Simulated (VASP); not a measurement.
# LaHfO (P-3m1) in VASP: a series of runs

Runs on LaHfO. Level: PBE. Tasks: single point, relaxation of cell and atoms.

Program: VASP 6.6.1. These are calculated values, not measurements. Logs are shortened: lines on timing, memory, paths and dates and some standing lists are left out, and cuts for length are marked.

## 1. The cell of the first run

It takes space group P-3m1 (No. 164, trigonal). The conventional cell has a = 3.772 Å, b = 3.772 Å, c = 11.741 Å, α = 90.00°, β = 90.00°, γ = 120.00°. La (site symmetry 3m) has 4 O at 2.30 to 2.62 Å within 3.0 Å. Hf (site symmetry 3m) has 9 Hf at 3.06 to 3.77 Å and 3 La at 3.80 Å and 1 O at 3.85 Å within 4.0 Å. O (site symmetry 3m) has 4 La at 2.30 to 2.62 Å and 3 O at 2.88 Å within 3.0 Å.

## 2. Single point, PBE

File INCAR:

```
PREC = Accurate
ENCUT = 520
EDIFF = 1E-6
ISMEAR = 0
SIGMA = 0.2
LREAL = False
LASPH = True
NELM = 60
ALGO = Normal
ISIF = 2
LWAVE = False
LCHARG = False
GGA = PE
NBANDS = 36
```

File KPOINTS:

```
Automatic mesh
0
Gamma
  5 5 2
```

File POSCAR:

```
LaHfO
1.0
    3.7716810548      0.0000000000      0.0000000000
   -1.8858405274      3.2663716085      0.0000000000
    0.0000000000      0.0000000000     11.7407690719
La Hf O
2 2 2
Direct
    0.3333333333      0.6666666667      0.3572394923
    0.6666666667      0.3333333333      0.6427605077
    0.3333333333      0.6666666667      0.9084587063
    0.6666666667      0.3333333333      0.0915412937
    0.6666666667      0.3333333333      0.4196966350
    0.3333333333      0.6666666667      0.5803033650
```

Potentials or basis: VASP PAW PBE potentials, release 64 (La, Hf_pv, O).

On the command line:

```bash
$ cat potpaw_PBE.64/La/POTCAR potpaw_PBE.64/Hf_pv/POTCAR potpaw_PBE.64/O/POTCAR > POTCAR
$ mpirun -np 1 vasp_std > vasp.out
```

OUTCAR:

```text
PREC = Accurate
   ENCUT = 520
   EDIFF = 1E-6
   ISMEAR = 0
   LREAL = False
   LASPH = True
   NELM = 60
   ISIF = 2
   GGA = PE

 ion  position               nearest neighbor table
   1  0.333  0.667  0.357-   5 2.30   5 2.30   5 2.30   6 2.62
   2  0.667  0.333  0.643-   6 2.30   6 2.30   6 2.30   5 2.62
   3  0.333  0.667  0.908-   4 3.06   4 3.06   4 3.06
   4  0.667  0.333  0.092-   3 3.06   3 3.06   3 3.06
   5  0.667  0.333  0.420-   1 2.30   1 2.30   1 2.30   2 2.62
   6  0.333  0.667  0.580-   2 2.30   2 2.30   2 2.30   1 2.62

  LATTYP: Found a hexagonal cell.
 ALAT       =     3.7716810548
 C/A-ratio  =     3.1128743129

  Lattice vectors:

 A1 = (   3.7716810548,   0.0000000000,   0.0000000000)
 A2 = (  -1.8858405274,   3.2663716085,   0.0000000000)
 A3 = (   0.0000000000,   0.0000000000,  11.7407690719)

Analysis of symmetry for initial positions (statically):
=====================================================================
 Subroutine PRICEL returns:
 Original cell was already a primitive cell.

 Routine SETGRP: Setting up the symmetry group for a
 hexagonal supercell.

 Subroutine GETGRP returns: Found 12 space group operations
 (whereof 12 operations were pure point group operations)
 out of a pool of 24 trial point group operations.

The static configuration has the point symmetry D_3d.

Analysis of symmetry for dynamics (positions and initial velocities):
=====================================================================
 Subroutine PRICEL returns:
 Original cell was already a primitive cell.

 Routine SETGRP: Setting up the symmetry group for a
 hexagonal supercell.

 Subroutine GETGRP returns: Found 12 space group operations
 (whereof 12 operations were pure point group operations)
 out of a pool of 24 trial point group operations.

The dynamic configuration has the point symmetry D_3d.

 Subroutine INISYM returns: Found 12 space group operations
 (whereof 12 operations are pure point group operations),
 and found     1 'primitive' translations

----------------------------------------------------------------------------------------

                                     Primitive cell

  volume of cell :     144.6429

  direct lattice vectors                    reciprocal lattice vectors
     3.771681055  0.000000000  0.000000000     0.265133765  0.153075051  0.000000000
    -1.885840527  3.266371609  0.000000000     0.000000000  0.306150102  0.000000000
     0.000000000  0.000000000 11.740769072     0.000000000  0.000000000  0.085173296

  length of vectors
     3.771681055  3.771681055 11.740769072     0.306150102  0.306150102  0.085173296

  position of ions in fractional coordinates (direct lattice)
     0.333333333  0.666666667  0.357239492
     0.666666667  0.333333333  0.642760508
     0.333333333  0.666666667  0.908458706
     0.666666667  0.333333333  0.091541294
     0.666666667  0.333333333  0.419696635
     0.333333333  0.666666667  0.580303365

  ion indices of the primitive-cell ions
   primitive index   ion index
                 1           1
                 2           2
                 3           3
                 4           4
                 5           5
                 6           6

----------------------------------------------------------------------------------------

 KPOINTS: Automatic mesh

Automatic generation of k-mesh.
 Grid dimensions read from file:
 generate k-points for:    5    5    2

 Generating k-lattice:

  Cartesian coordinates                     Fractional coordinates (reciprocal lattice)
     0.053026753  0.030615010  0.000000000     0.200000000  0.000000000  0.000000000
     0.000000000  0.061230020  0.000000000     0.000000000  0.200000000  0.000000000
     0.000000000  0.000000000  0.042586648     0.000000000  0.000000000  0.500000000

  Length of vectors
     0.061230020  0.061230020  0.042586648

  Shift w.r.t. Gamma in fractional coordinates (k-lattice)
     0.000000000  0.000000000  0.000000000

 Subroutine IBZKPT returns following result:
 ===========================================

 Found     10 irreducible k-points:

 Following reciprocal coordinates:
            Coordinates               Weight
  0.000000  0.000000  0.000000      1.000000
  0.200000  0.000000  0.000000      6.000000
  0.400000  0.000000  0.000000      6.000000
  0.200000  0.200000  0.000000      6.000000
  0.400000  0.200000  0.000000      6.000000
  0.000000  0.000000  0.500000      1.000000
  0.200000  0.000000  0.500000      6.000000
  0.400000  0.000000  0.500000      6.000000
  0.200000  0.200000  0.500000      6.000000
  0.400000  0.200000  0.500000      6.000000
   k-points           NKPTS =     10   k-points in BZ     NKDIM =     10   number of bands    NBANDS=     36
   number of dos      NEDOS =    301   number of ions     NIONS =      6
   total plane-waves  NPLWV =  70560
   dimension x,y,z NGX =    28 NGY =   28 NGZ =   90
   dimension x,y,z NGXF=    56 NGYF=   56 NGZF=  180
   ions per type =               2   2   2
   NGX,Y,Z   is equivalent  to a cutoff of  12.34, 12.34, 12.74 a.u.
   NGXF,Y,Z  is equivalent  to a cutoff of  24.68, 24.68, 25.49 a.u.
 SYSTEM =  unknown system
   PREC   = accura    normal or accurate (medium, high low for compatibility)
   ISTART =      0    job   : 0-new  1-cont  2-samecut
   ICHARG =      2    charge: 1-file 2-atom 10-const
   ISPIN  =      1    spin polarized calculation?
   LNONCOLLINEAR =      F non collinear calculations
   LSORBIT =      F    spin-orbit coupling
   LASPH  =      T    aspherical Exc in radial PAW
   ENCUT  =  520.0 eV  38.22 Ry    6.18 a.u.   7.01  7.01 21.83*2*pi/ulx,y,z
   NELM   =     60;   NELMIN=  2; NELMDL= -5     # of ELM steps
   EDIFF  = 0.1E-05   stopping-criterion for ELM
   LREAL  =      F    real-space projection
   EDIFFG = 0.1E-04   stopping-criterion for IOM
   NSW    =      0    number of steps for IOM
   IBRION =     -1    ionic relax: 0-MD 1-quasi-New 2-CG
   NFREE  =      0    steps in history (QN), initial steepest desc. (CG)
   ISIF   =      2    stress and relaxation
   ISYM   =      2    0-nonsym 1-usesym 2-fastsym
   POTIM  = 0.5000    time-step for ionic-motion
   TEBEG  =    0.0;   TEEND  =   0.0 temperature during run
   PSTRESS=    0.0 pullay stress
   NELECT =      54.0000    total number of electrons
   NUPDOWN=      -1.0000    fix difference up-down
   EMIN   =  10.00;   EMAX   =-10.00  energy-range for DOS
   EFERMI =   0.00;   METHOD = LEGACY
   ISMEAR =     0;   SIGMA  =   0.20  broadening in eV -4-tet -1-fermi 0-gaus
   EFERMI_NEDOS =   21; number of points for ismear=-14 and -15
   IALGO  =     38    algorithm
   IMIX   =      4    mixing-type and parameters
     AMIX     =   0.40;   BMIX     =  1.00
     AMIX_MAG =   1.60;   BMIX_MAG =  1.00
  volume/ion in A,a.u.               =      24.11       162.68
  Fermi-wavevector in a.u.,A,eV,Ry     =   1.178801  2.227610 18.906262  1.389571
  Thomas-Fermi vector in A             =   2.315123
   LORBIT       =      0    0 simple, 1 ext, 2 COOP (PROOUT), +10 PAW based schemes
   GGA     = PE    functional components
   LHFCALC =     F    Hartree Fock is set to
   AEXX    =    0.0000 exact exchange contribution
   IVDW    =     0    specifies the selected vdW correction
   LEPSILON=     F    determine dielectric tensor
   LRPA    =     F    only Hartree local field effects (RPA)
 non-spin polarized calculation
 Gauss-broadening in eV      SIGMA  =   0.20
  energy-cutoff  :      520.00
  volume of cell :      144.64
 maximum number of plane-waves:      3921
 NGX is ok and might be reduce to    28
   NGX = 13   NGY = 13   NGZ = 43

 number of electron      53.9999990 magnetization

 Free energy of the ion-electron system (eV)
  ---------------------------------------------------
  ext. energy  EPLUGINS =         0.00000000
  ---------------------------------------------------
  free energy    TOTEN  =       -48.51833777 eV

  energy without entropy =      -48.46891494  energy(sigma->0) =      -48.49362635

 E-fermi :   6.1252     XC(G=0):  -9.8863

 val. band max:        6.0525485853   @ k =   0.4000   0.2000   0.0000
 cond. band min:       6.1417897641   @ k =   0.2000   0.0000   0.0000
 fundamental gap:      0.0892411788
 Fermi energy:         6.1251698795

 k-point     1 :       0.0000    0.0000    0.0000
  band No.  band energies     occupation
      1     -27.0174      2.00000
      2     -26.9249      2.00000
      3     -25.2928      2.00000
      4     -25.1242      2.00000
      5     -25.1242      2.00000
      6     -24.9825      2.00000
[... 28 lines left out ...]
     35       7.9667      0.00000
     36       8.0170      0.00000

 k-point     2 :       0.2000    0.0000    0.0000
  band No.  band energies     occupation
      1     -26.9409      2.00000
      2     -26.8628      2.00000
      3     -25.2894      2.00000
      4     -25.1834      2.00000
      5     -25.1429      2.00000
      6     -24.9924      2.00000
[... 28 lines left out ...]
     35       7.9459      0.00000
     36       7.9944      0.00000

 k-point     3 :       0.4000    0.0000    0.0000
  band No.  band energies     occupation
      1     -26.8064      2.00000
      2     -26.7644      2.00000
      3     -25.2907      2.00000
      4     -25.2650      2.00000
      5     -25.1705      2.00000
      6     -24.9840      2.00000
[... 28 lines left out ...]
     35       7.9190      0.00000
     36       7.9939      0.00000
[... 196 lines left out ...]
 k-point     9 :       0.2000    0.2000    0.5000
  band No.  band energies     occupation
      1     -26.8339      2.00000
      2     -26.7824      2.00000
      3     -25.2881      2.00000
      4     -25.2355      2.00000
      5     -25.1834      2.00000
      6     -24.9880      2.00000
[... 28 lines left out ...]
     35       7.9822      0.00000
     36       8.0260      0.00000

 k-point    10 :       0.4000    0.2000    0.5000
  band No.  band energies     occupation
      1     -26.7584      2.00000
      2     -26.7389      2.00000
      3     -25.2767      2.00000
      4     -25.2752      2.00000
      5     -25.2086      2.00000
      6     -24.9962      2.00000
[... 28 lines left out ...]
     35       7.9649      0.00000
     36       8.0325      0.00000

------------------------ aborting loop because EDIFF is reached ----------------------------------------

  FORCE on cell =-STRESS in cart. coord.  units (eV):
  Direction    XX          YY          ZZ          XY          YZ          ZX
  --------------------------------------------------------------------------------------
  -------------------------------------------------------------------------------------
  Total       -0.5362283     -0.5362283     -0.3479614      0.0000000      0.0000000      0.0000000
  in kB       -5.9396821     -5.9396821     -3.8542916      0.0000000      0.0000000      0.0000000
  external PRESSURE =      -5.2445519 kB  Pullay stress =       0.0000000 kB

 VOLUME and BASIS-vectors are now :
 -----------------------------------------------------------------------------
  energy-cutoff  :      520.00
  volume of cell :      144.64
      direct lattice vectors                 reciprocal lattice vectors
     3.771681055  0.000000000  0.000000000     0.265133765  0.153075051  0.000000000
    -1.885840527  3.266371609  0.000000000     0.000000000  0.306150102  0.000000000
     0.000000000  0.000000000 11.740769072     0.000000000  0.000000000  0.085173296

 POSITION                                       TOTAL-FORCE (eV/Angst)
 -----------------------------------------------------------------------------------
     -0.00000      2.17758      4.19427        -0.000000      0.000000     -0.004169
      1.88584      1.08879      7.54650         0.000000     -0.000000      0.004169
     -0.00000      2.17758     10.66600        -0.000000      0.000000     -0.026199
      1.88584      1.08879      1.07477        -0.000000     -0.000000      0.026199
      1.88584      1.08879      4.92756         0.000000     -0.000000     -0.083921
     -0.00000      2.17758      6.81321        -0.000000      0.000000      0.083921
 -----------------------------------------------------------------------------------
    total drift:                                0.000000     -0.000000      0.000000

  FREE ENERGIE OF THE ION-ELECTRON SYSTEM (eV)
  ---------------------------------------------------
  free  energy   TOTEN  =       -48.5183377694 eV

  energy  without entropy=      -48.4689149357  energy(sigma->0) =      -48.49362635
```

Run time: 47 s. Hardware: 1 thread of Intel Xeon 6975P-C (Granite Rapids), shared host; peak memory 0.28 GiB.

Results:

```
Free energy            : -48.5183 eV
Pressure               : -0.5 GPa
Largest force          : 0.084 eV/Å
Band gap on the k mesh : zero (bands 27 and 28 overlap by 0.60 eV)
```

Forces in eV/Å, atoms in the order of the input:
```
La   0.000  0.000 -0.004
La   0.000  0.000  0.004
Hf   0.000  0.000 -0.026
Hf   0.000  0.000  0.026
O    0.000  0.000 -0.084
O    0.000  0.000  0.084
```

Caveat: the k points lie up to 0.38 Å⁻¹ apart, too coarse for converged energies and pressures of a metal; spin-orbit coupling is left out, which moves the levels of the heavy elements.

## 3. Relaxation of cell and atoms, PBE

This run uses another cell than the first one, of 18.91 Å³/atom.

File INCAR:

```
SYSTEM = LaHfO
PREC     = Accurate       ! precision mode
ENCUT    = 600            ! plane-wave cutoff, eV
EDIFF    = 1E-6           ! SCF threshold, eV
ISMEAR   = 0              ! smearing method
SIGMA    = 0.2            ! smearing width, eV
LREAL    = .FALSE.        ! projectors in reciprocal space
LASPH    = .TRUE.         ! aspherical terms in the spheres
NELM     = 80             ! most SCF steps
ALGO     = Normal         ! electronic algorithm
ISIF     = 3              ! what is computed and relaxed
LWAVE    = .FALSE.        ! write WAVECAR
LCHARG   = .FALSE.        ! write CHGCAR
GGA      = PE             ! functional
IBRION   = 2              ! ionic algorithm
NSW      = 36             ! ionic steps
EDIFFG   = -0.08          ! ionic threshold
```

File KPOINTS:

```
regular mesh
0
G
  5 5 2
  0 0 0
```

File POSCAR:

```
LaHfO
1.0
    3.7000000000      0.0000000000      0.0000000000
   -1.8500000000      3.2042939900      0.0000000000
    0.0000000000      0.0000000000      9.5700000000
La Hf O
2 2 2
Direct
    0.3333333300      0.6666666700      0.3350000000
    0.6666666700      0.3333333300      0.6650000000
    0.3333333300      0.6666666700      0.8800000000
    0.6666666700      0.3333333300      0.1200000000
    0.6666666700      0.3333333300      0.4080000000
    0.3333333300      0.6666666700      0.5920000000
```

Potentials or basis: VASP PAW PBE potentials, release 64 (La, Hf_pv, O).

On the command line:

```bash
$ cat potpaw_PBE.64/La/POTCAR potpaw_PBE.64/Hf_pv/POTCAR potpaw_PBE.64/O/POTCAR > POTCAR
$ mpirun -np 1 vasp_std > vasp.out
```

Wall time 9.7 min (1 thread of Intel Xeon 6975P-C (Granite Rapids), shared host); peak memory 0.33 GiB.

Results (log left out):

```yaml
Free_energy: -48.4960 eV
Relaxed_volume: 23.73 Å³/atom
Relaxed_cell: a = 3.765 Å, b = 3.765 Å, c = 11.599 Å, α = 90.00°, β = 90.00°, γ = 120.00°
Space_group_after_relaxing_to_0.1_Å: P-3m1 (No. 164)
Energy_gained_by_relaxing: 545.6 meV/atom
Ionic_steps: 22
Pressure_after_relaxing: 0.2 GPa
Largest_force_after_relaxing: 0.076 eV/Å
Band_gap_on_the_k_mesh: zero (bands 27 and 28 overlap by 0.57 eV)
```

Forces on the atoms (eV/Å):
```
La   0.000  0.000  0.076
La   0.000  0.000 -0.076
Hf   0.000  0.000 -0.051
Hf   0.000  0.000  0.051
O    0.000  0.000 -0.054
O    0.000  0.000  0.054
```

Stress tensor (GPa, compression positive):
```
0.09 0.00 0.00
0.00 0.09 0.00
0.00 0.00 0.31
```

The path:
```tsv
step	energy change (eV)	largest force (eV/Å)	pressure (GPa)	volume (Å³)
1	0.0000	4.1538	18.62	113.46
2	-2.0963	1.7162	-8.00	153.48
3	-2.2680	2.1343	-4.25	143.45
4	-2.8906	0.3498	-0.28	140.97
5	-2.8909	0.2940	-0.38	141.02
6	-3.0211	0.3628	0.88	139.71
7	-3.0914	0.7889	4.62	136.50
8	-3.1043	0.6719	3.59	137.33
9	-3.1721	0.5853	2.25	139.51
10	-3.2131	0.3510	-0.75	144.88
11	-3.2205	0.3614	0.08	143.30
12	-3.2272	0.3250	-0.03	143.40
13	-3.2402	0.2068	-0.36	143.69
14	-3.2347	0.4679	-0.91	144.28
15	-3.2430	0.2240	-0.58	143.91
16	-3.2498	0.2398	-0.15	143.18
17	-3.2554	0.3401	0.85	141.55
18	-3.2600	0.2970	0.78	141.57
19	-3.2694	0.1693	0.67	141.61
20	-3.2639	0.2027	0.52	141.70
21	-3.2713	0.0892	0.61	141.64
22	-3.2735	0.0756	0.16	142.38
```

Final structure:
```yaml
crystal:
  lattice:
    - [3.76485, 0.00000, 0.00000]
    - [-1.88243, 3.26046, 0.00000]
    - [0.00000, 0.00000, 11.59929]
  atoms:
    - { symbol: La, position: [0.33333, 0.66667, 0.35511] }
    - { symbol: La, position: [0.66667, 0.33333, 0.64489] }
    - { symbol: Hf, position: [0.33333, 0.66667, 0.90853] }
    - { symbol: Hf, position: [0.66667, 0.33333, 0.09147] }
    - { symbol: O, position: [0.66667, 0.33333, 0.41828] }
    - { symbol: O, position: [0.33333, 0.66667, 0.58172] }
```

Levels at points of the mesh, in eV from the Fermi level:
| k point | band 25 | band 26 | band 27 | band 28 | band 29 | band 30 |
| --- | --- | --- | --- | --- | --- | --- |
| (0.00, 0.00, 0.00) | -0.73 | -0.57 | 0.34 | 0.34 | 0.43 | 0.43 |
| (0.00, 0.00, 0.50) | -1.02 | -0.10 | 0.34 | 0.34 | 0.43 | 0.43 |

Caveat: the k points lie up to 0.39 Å⁻¹ apart in the final cell, too coarse for converged energies and pressures of a metal; the volume moved by over 15 % at a fixed basis, so the end points are rough; spin-orbit coupling is left out, which moves the levels of the heavy elements; the relaxation stopped at a loose force limit of 0.08 eV/Å, so its end isn't a converged minimum.
